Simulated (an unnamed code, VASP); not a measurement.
## One calculation of Ba, two programs

Contents of POSCAR:

```
Ba
1.0
    0.0000000000      3.2326700000      3.2488333500
    3.2326700000      0.0000000000      3.2488333500
    3.2326700000      3.2326700000      0.0000000000
Ba
1
Direct
    0.0000000000      0.0000000000      0.0000000000
```

File INCAR.step1:

```
SYSTEM = Ba
ALGO = Normal
EDIFF = 1E-4
ENCUT = 520
GGA = PE
ISMEAR = -1
LASPH = .True.
LCHARG = .False.
LREAL = .False.
LWAVE = .True.
NBANDS = 11
NELM = 60
PREC = Accurate
SIGMA = 0.05
```

Contents of INCAR.step2:

```
SYSTEM = Ba
ALGO = Normal
EDIFF = 1E-6
ENCUT = 520
ISIF = 2
ISMEAR = -1
ISTART = 1
LASPH = .True.
LCHARG = .False.
LMIXTAU = .True.
LREAL = .False.
LWAVE = .False.
METAGGA = R2SCAN
NBANDS = 11
NELM = 60
PREC = Accurate
SIGMA = 0.05
```

The input KPOINTS:

```
k-points
0
Gamma
  9 9 9
  0 0 0
```

Input for the unnamed code:

```yaml
crystal:
  lattice:
    - [0.0, 3.23267, 3.24883335]
    - [3.23267, 0.0, 3.24883335]
    - [3.23267, 3.23267, 0.0]
  atoms:
    - { symbol: Ba, position: [0.0, 0.0, 0.0] }
basis:
  ecutwfc: 625.861883657724
kpoints:
  mp_grid:
    grid: [9, 9, 9]
hamiltonian:
  xc: r2scan
scf:
  convergence:
    dr2_threshold: 1.0e-10
  occupations:
    method: fermi_dirac
    width: 0.05
output:
  stress: true
```

Alike in both runs: task single point; functional r2SCAN; k mesh 9 × 9 × 9; occupations fermi-dirac, width 0.05 eV; no spin polarisation.

```csv
,VASP,unnamed code
version,VASP 6.6.1,unnamed code
potentials or method,"VASP PAW PBE potentials, release 64 (Ba_sv), cutoff 520 eV","plane waves, PAW"
valence electrons in the cell,10,10
```

```tsv
	VASP	unnamed code	unnamed code less VASP
pressure (GPa)	-0.1	-0.1	-0.04
```

VASP's potentials were made for PBE, not for r2SCAN. With one functional, cell and mesh, what is left measures potentials, basis and numerics.

Spin-orbit coupling is off throughout.

How long it took:

|  | unnamed code | VASP |
| --- | --- | --- |
| wall time | 13 s | not given |
| run on | 1 thread | 1 core |
| processor | Arm Neoverse V1 | Intel Xeon Platinum 8488C (Sapphire Rapids) |
| launch command | not recorded | `mpirun -np 1 vasp_std > vasp.out` |

Each time is that of a single run on a shared host, so it is rough. A time includes anything else that the run computed. The unnamed code was a development build.
